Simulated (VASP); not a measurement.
InSb3, 4 atoms in the cell. It takes space group I4/mmm (No. 139, tetragonal). The conventional cell has a = 5.272 Å, b = 5.272 Å, c = 7.120 Å, α = 90.00°, β = 90.00°, γ = 90.00°. In (site symmetry 4/mmm) has 14 Sb at 3.18 to 3.73 Å within 4.2 Å. Within 4.2 Å of Sb (site symmetry -4m2) lie 4 In at 3.18 Å and 10 Sb at 3.18 to 3.73 Å. Sb (site symmetry 4/mmm) has 8 Sb at 3.18 Å and 6 In at 3.56 to 3.73 Å within 4.2 Å.  This cell differs from its parent crystal: strain -0.0450 x Voigt [0, 0, 1, 0, 0, 0].

```yaml
Program: VASP 6.6.1
Task: single point
Functional: PBE
Dispersion: D3(BJ)
Potentials_or_basis: VASP PAW PBE potentials, release 64 (In_d, Sb)
Cutoff: 520 eV
k_mesh: 12 × 12 × 12
Occupations: gaussian, width 0.15 eV
Spin: no spin polarisation
Dipole_correction: no
Further_INCAR_settings: ALGO = Normal; EDIFF = 1e-06; NBANDS = 22
```

Potentials or basis: VASP PAW PBE potentials, release 64 (In_d, Sb).

Command:

```sh
$ cat potpaw_PBE.64/In_d/POTCAR potpaw_PBE.64/Sb/POTCAR > POTCAR
$ mpirun -np 1 vasp_std > vasp.out
```

Hardware: 1 thread of Intel(R) Xeon(R) Platinum 8259CL CPU @ 2.50GHz (Skylake/Cascade Lake) (shared host).

**Question.** How long does it take, and how much memory?

**Answer.** It took 4.3 min on 1 thread of Intel(R) Xeon(R) Platinum 8259CL CPU @ 2.50GHz (Skylake/Cascade Lake), on a shared host, peak memory 0.49 GiB. Counts: scf iterations 13, k points 163.
